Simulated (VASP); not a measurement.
# SiB2 (Fm-3m) in VASP: relaxation of cell and atoms with PBE

Aim: the relaxation of cell and atoms of SiB2 with PBE.

All numbers are computed with VASP 6.6.1; they aren't measurements. Logs are shortened: lines on timing, memory, paths and dates and some standing lists are left out, and cuts for length are marked.

## 1. The cell of the first run

The structure is cubic, space group Fm-3m (No. 225). Conventional cell: a = 4.750 Å, b = 4.750 Å, c = 4.750 Å, α = 90.00°, β = 90.00°, γ = 90.00°. Si (site symmetry m-3m) has 8 B at 2.06 Å within 2.7 Å. Within 2.7 Å of B (site symmetry -43m) lie 4 Si at 2.06 Å and 6 B at 2.38 Å.

The cell was generated, and may not be a known phase.

## 2. Relaxation of cell and atoms, PBE

Contents of INCAR:

```
SYSTEM = SiB2
ALGO = Normal
EDIFF = 1E-7
EDIFFG = -0.08
ENCUT = 500
GGA = PE
GGA_COMPAT = .False.
IBRION = 2
ISIF = 3
ISMEAR = 0
LASPH = .True.
LCHARG = .False.
LREAL = .False.
LWAVE = .False.
NELM = 120
NELMIN = 4
NSW = 36
PREC = Accurate
SIGMA = 0.2
```

Contents of KPOINTS:

```
k-points
0
Gamma
  7 7 7
  0 0 0
```

Contents of POSCAR:

```
SiB2
1.0
    0.0000000000      2.3750872200      2.3750872200
    2.3750872200      0.0000000000      2.3750872200
    2.3750872200      2.3750872200      0.0000000000
Si B
1 2
Direct
    0.0000000000      0.0000000000      0.0000000000
    0.2500000000      0.2500000000      0.2500000000
    0.7500000000      0.7500000000      0.7500000000
```

Potentials or basis: VASP PAW PBE potentials, release 64 (Si, B).

Started as:

```console
$ cat potpaw_PBE.64/Si/POTCAR potpaw_PBE.64/B/POTCAR > POTCAR
$ mpirun -np 1 vasp_std > vasp.out
```

OUTCAR:

```text
SYSTEM = SiB2
   EDIFF = 1E-7
   EDIFFG = -0.08
   ENCUT = 500
   GGA = PE
   IBRION = 2
   ISIF = 3
   ISMEAR = 0
   LASPH = .True.
   LREAL = .False.
   NELM = 120
   NELMIN = 4
   NSW = 36
   PREC = Accurate

 ion  position               nearest neighbor table
   1  0.000  0.000  0.000-   3 2.06   3 2.06   3 2.06   2 2.06   3 2.06   2 2.06   2 2.06   2 2.06

   2  0.250  0.250  0.250-   1 2.06   1 2.06   1 2.06   1 2.06
   3  0.750  0.750  0.750-   1 2.06   1 2.06   1 2.06   1 2.06

  LATTYP: Found a face centered cubic cell.
 ALAT       =     4.7501744400

  Lattice vectors:

 A1 = (   0.0000000000,   2.3750872200,   2.3750872200)
 A2 = (   2.3750872200,   0.0000000000,   2.3750872200)
 A3 = (   2.3750872200,   2.3750872200,   0.0000000000)

Analysis of symmetry for initial positions (statically):
=====================================================================
 Subroutine PRICEL returns:
 Original cell was already a primitive cell.

 Routine SETGRP: Setting up the symmetry group for a
 face centered cubic supercell.

 Subroutine GETGRP returns: Found 48 space group operations
 (whereof 48 operations were pure point group operations)
 out of a pool of 48 trial point group operations.

The static configuration has the point symmetry O_h .

Analysis of symmetry for dynamics (positions and initial velocities):
=====================================================================
 Subroutine PRICEL returns:
 Original cell was already a primitive cell.

 Routine SETGRP: Setting up the symmetry group for a
 face centered cubic supercell.

 Subroutine GETGRP returns: Found 48 space group operations
 (whereof 48 operations were pure point group operations)
 out of a pool of 48 trial point group operations.

The dynamic configuration has the point symmetry O_h .

 Subroutine INISYM returns: Found 48 space group operations
 (whereof 48 operations are pure point group operations),
 and found     1 'primitive' translations

----------------------------------------------------------------------------------------

                                     Primitive cell

  volume of cell :      26.7959

  direct lattice vectors                    reciprocal lattice vectors
     0.000000000  2.375087220  2.375087220    -0.210518585  0.210518585  0.210518585
     2.375087220  0.000000000  2.375087220     0.210518585 -0.210518585  0.210518585
     2.375087220  2.375087220  0.000000000     0.210518585  0.210518585 -0.210518585

  length of vectors
     3.358880558  3.358880558  3.358880558     0.364628885  0.364628885  0.364628885

  position of ions in fractional coordinates (direct lattice)
     0.000000000  0.000000000  0.000000000
     0.250000000  0.250000000  0.250000000
     0.750000000  0.750000000  0.750000000

  ion indices of the primitive-cell ions
   primitive index   ion index
                 1           1
                 2           2
                 3           3

----------------------------------------------------------------------------------------

 KPOINTS: k-points

Automatic generation of k-mesh.
 Grid dimensions read from file:
 generate k-points for:    7    7    7

 Generating k-lattice:

  Cartesian coordinates                     Fractional coordinates (reciprocal lattice)
    -0.030074084  0.030074084  0.030074084     0.142857143  0.000000000  0.000000000
     0.030074084 -0.030074084  0.030074084     0.000000000  0.142857143  0.000000000
     0.030074084  0.030074084 -0.030074084     0.000000000  0.000000000  0.142857143

  Length of vectors
     0.052089841  0.052089841  0.052089841

  Shift w.r.t. Gamma in fractional coordinates (k-lattice)
     0.000000000  0.000000000  0.000000000

 Subroutine IBZKPT returns following result:
 ===========================================

 Found     20 irreducible k-points:

 Following reciprocal coordinates:
            Coordinates               Weight
  0.000000  0.000000  0.000000      1.000000
  0.142857  0.000000  0.000000      8.000000
  0.285714  0.000000  0.000000      8.000000
  0.428571  0.000000  0.000000      8.000000
  0.142857  0.142857  0.000000      6.000000
  0.285714  0.142857  0.000000     24.000000
[... 12 lines left out ...]
 -0.428571  0.428571  0.142857     24.000000
 -0.285714  0.428571  0.142857     24.000000
   k-points           NKPTS =     20   k-points in BZ     NKDIM =     20   number of bands    NBANDS=      9
   number of dos      NEDOS =    301   number of ions     NIONS =      3
   total plane-waves  NPLWV =  13824
   dimension x,y,z NGX =    24 NGY =   24 NGZ =   24
   dimension x,y,z NGXF=    48 NGYF=   48 NGZF=   48
   ions per type =               1   2
   NGX,Y,Z   is equivalent  to a cutoff of  11.88, 11.88, 11.88 a.u.
   NGXF,Y,Z  is equivalent  to a cutoff of  23.76, 23.76, 23.76 a.u.
 SYSTEM =  SiB2
   PREC   = accura    normal or accurate (medium, high low for compatibility)
   ISTART =      0    job   : 0-new  1-cont  2-samecut
   ICHARG =      2    charge: 1-file 2-atom 10-const
   ISPIN  =      1    spin polarized calculation?
   LNONCOLLINEAR =      F non collinear calculations
   LSORBIT =      F    spin-orbit coupling
   LASPH  =      T    aspherical Exc in radial PAW
   ENCUT  =  500.0 eV  36.75 Ry    6.06 a.u.   6.12  6.12  6.12*2*pi/ulx,y,z
   NELM   =    120;   NELMIN=  4; NELMDL= -5     # of ELM steps
   EDIFF  = 0.1E-06   stopping-criterion for ELM
   LREAL  =      F    real-space projection
   EDIFFG = -.8E-01   stopping-criterion for IOM
   NSW    =     36    number of steps for IOM
   IBRION =      2    ionic relax: 0-MD 1-quasi-New 2-CG
   NFREE  =      1    steps in history (QN), initial steepest desc. (CG)
   ISIF   =      3    stress and relaxation
   ISYM   =      2    0-nonsym 1-usesym 2-fastsym
   POTIM  = 0.5000    time-step for ionic-motion
   TEBEG  =    0.0;   TEEND  =   0.0 temperature during run
   PSTRESS=    0.0 pullay stress
   NELECT =      10.0000    total number of electrons
   NUPDOWN=      -1.0000    fix difference up-down
   EMIN   =  10.00;   EMAX   =-10.00  energy-range for DOS
   EFERMI =   0.00;   METHOD = LEGACY
   ISMEAR =     0;   SIGMA  =   0.20  broadening in eV -4-tet -1-fermi 0-gaus
   EFERMI_NEDOS =   21; number of points for ismear=-14 and -15
   IALGO  =     38    algorithm
   IMIX   =      4    mixing-type and parameters
     AMIX     =   0.40;   BMIX     =  1.00
     AMIX_MAG =   1.60;   BMIX_MAG =  1.00
  volume/ion in A,a.u.               =       8.93        60.28
  Fermi-wavevector in a.u.,A,eV,Ry     =   1.178651  2.227328 18.901464  1.389218
  Thomas-Fermi vector in A             =   2.314976
   LORBIT       =      0    0 simple, 1 ext, 2 COOP (PROOUT), +10 PAW based schemes
   GGA     = PE    functional components
   LHFCALC =     F    Hartree Fock is set to
   AEXX    =    0.0000 exact exchange contribution
   IVDW    =     0    specifies the selected vdW correction
   LEPSILON=     F    determine dielectric tensor
   LRPA    =     F    only Hartree local field effects (RPA)
 conjugate gradient relaxation of ions
 non-spin polarized calculation
 Gauss-broadening in eV      SIGMA  =   0.20
  energy-cutoff  :      500.00
  volume of cell :       26.80
 maximum number of plane-waves:       701
   NGX = 13   NGY = 13   NGZ = 13

--------------------------------------- Ionic step        1  -------------------------------------------

 number of electron      10.0000000 magnetization

 number of electron       9.9999999 magnetization

 Free energy of the ion-electron system (eV)
  ---------------------------------------------------
  ext. energy  EPLUGINS =         0.00000000
  ---------------------------------------------------
  free energy    TOTEN  =       -15.62442088 eV

  energy without entropy =      -15.60530252  energy(sigma->0) =      -15.61486170

------------------------ aborting loop because EDIFF is reached ----------------------------------------

  FORCE on cell =-STRESS in cart. coord.  units (eV):
  Direction    XX          YY          ZZ          XY          YZ          ZX
  --------------------------------------------------------------------------------------
  -------------------------------------------------------------------------------------
  Total        2.5244962      2.5244962      2.5244962      0.0000000     -0.0000000      0.0000000
  in kB      150.9442663    150.9442663    150.9442663      0.0000000     -0.0000000      0.0000000
  external PRESSURE =     150.9442663 kB  Pullay stress =       0.0000000 kB

 VOLUME and BASIS-vectors are now :
 -----------------------------------------------------------------------------
  energy-cutoff  :      500.00
  volume of cell :       26.80
      direct lattice vectors                 reciprocal lattice vectors
     0.000000000  2.375087220  2.375087220    -0.210518585  0.210518585  0.210518585
     2.375087220  0.000000000  2.375087220     0.210518585 -0.210518585  0.210518585
     2.375087220  2.375087220  0.000000000     0.210518585  0.210518585 -0.210518585
[... 38 lines left out ...]
 POSITION                                       TOTAL-FORCE (eV/Angst)
 -----------------------------------------------------------------------------------
      2.47151      4.94301      2.47151         0.000000      0.000000      0.000000
      1.23575      1.23575      1.23575         0.000000     -0.000000      0.000000
      3.70726      3.70726      3.70726        -0.000000      0.000000     -0.000000
 -----------------------------------------------------------------------------------
    total drift:                                0.000000     -0.000000     -0.000000

  FREE ENERGIE OF THE ION-ELECTRON SYSTEM (eV)
  ---------------------------------------------------
  free  energy   TOTEN  =       -15.6984992870 eV

  energy  without entropy=      -15.6764586825  energy(sigma->0) =      -15.68747898

--------------------------------------- Ionic step        3  -------------------------------------------

 number of electron      10.0000000 magnetization

 Free energy of the ion-electron system (eV)
  ---------------------------------------------------
  ext. energy  EPLUGINS =         0.00000000
  ---------------------------------------------------
  free energy    TOTEN  =       -15.72103896 eV

  energy without entropy =      -15.70085323  energy(sigma->0) =      -15.71094610

 E-fermi :   8.3349     XC(G=0): -11.4120

 val. band max:        8.2336718580   @ k =  -0.2857   0.1429   0.0000
 cond. band min:       8.5951314192   @ k =   0.2857   0.0000   0.0000
 fundamental gap:      0.3614595613
 Fermi energy:         8.3348692349

 k-point     1 :       0.0000    0.0000    0.0000
  band No.  band energies     occupation
      1      -6.9505      2.00000
      2       6.4868      2.00000
      3       6.4868      2.00000
      4       6.4868      2.00000
      5       9.1896      0.00000
      6       9.1896      0.00000
      7       9.1896      0.00000
      8      10.0709      0.00000
      9      14.6166      0.00000

 k-point     2 :       0.1429    0.0000    0.0000
  band No.  band energies     occupation
      1      -6.6203      2.00000
      2       4.3268      2.00000
      3       6.2282      2.00000
      4       6.2282      2.00000
      5       9.2245      0.00000
      6       9.2245      0.00000
      7       9.2661      0.00000
      8      11.1916      0.00000
      9      14.1674      0.00000
[... 236 lines left out ...]
 POSITION                                       TOTAL-FORCE (eV/Angst)
 -----------------------------------------------------------------------------------
      0.00000     -0.00000      0.00000         0.000000      0.000000      0.000000
      1.21925      1.21925      1.21925        -0.000000     -0.000000     -0.000000
      3.65775      3.65775      3.65775         0.000000      0.000000      0.000000
 -----------------------------------------------------------------------------------
    total drift:                                0.000000      0.000000      0.000000

  FREE ENERGIE OF THE ION-ELECTRON SYSTEM (eV)
  ---------------------------------------------------
  free  energy   TOTEN  =       -15.7210389635 eV

  energy  without entropy=      -15.7008532284  energy(sigma->0) =      -15.71094610

 reached required accuracy - stopping structural energy minimisation
```

Run time: 11 s. Hardware: 1 thread of Intel Xeon 8481C, shared host; peak memory 0.13 GiB.

Results:

| Property | Result |
| --- | --- |
| Free energy | -15.7210 eV |
| Relaxed volume | 9.67 Å³/atom |
| Relaxed cell | a = 3.449 Å, b = 3.449 Å, c = 3.449 Å, α = 60.00°, β = 60.00°, γ = 60.00° |
| Space group after relaxing (to 0.1 Å) | Fm-3m (No. 225) |
| Energy gained by relaxing | 32.2 meV/atom |
| Ionic steps | 3 |
| Pressure after relaxing | 0.0 GPa |
| Band gap on the k mesh | zero (bands 5 and 6 overlap by 1.39 eV) |

Step by step:
| step | energy change (eV) | largest force (eV/Å) | pressure (GPa) | volume (Å³) |
| --- | --- | --- | --- | --- |
| 1 | 0.0000 | 0.0000 | 15.09 | 26.80 |
| 2 | -0.0741 | 0.0000 | -5.73 | 30.19 |
| 3 | -0.0966 | 0.0000 | -0.02 | 29.00 |

Final structure:
```xyz
3
Lattice="0.0000 2.4385 2.4385 2.4385 0.0000 2.4385 2.4385 2.4385 0.0000" Properties=species:S:1:pos:R:3 pbc="T T T"
Si    0.0000    0.0000    0.0000
B     1.2192    1.2192    1.2192
B     3.6577    3.6577    3.6577
```

Levels at points of the mesh, in eV from the Fermi level:
```tsv
k point	band 2	band 3	band 4	band 5	band 6	band 7	band 8	band 9
(0.00, 0.00, 0.00)	-1.85	-1.85	-1.85	0.85	0.85	0.85	1.74	6.28
```

The gap in the log of VASP goes by the Fermi energy; the results here count the filled bands.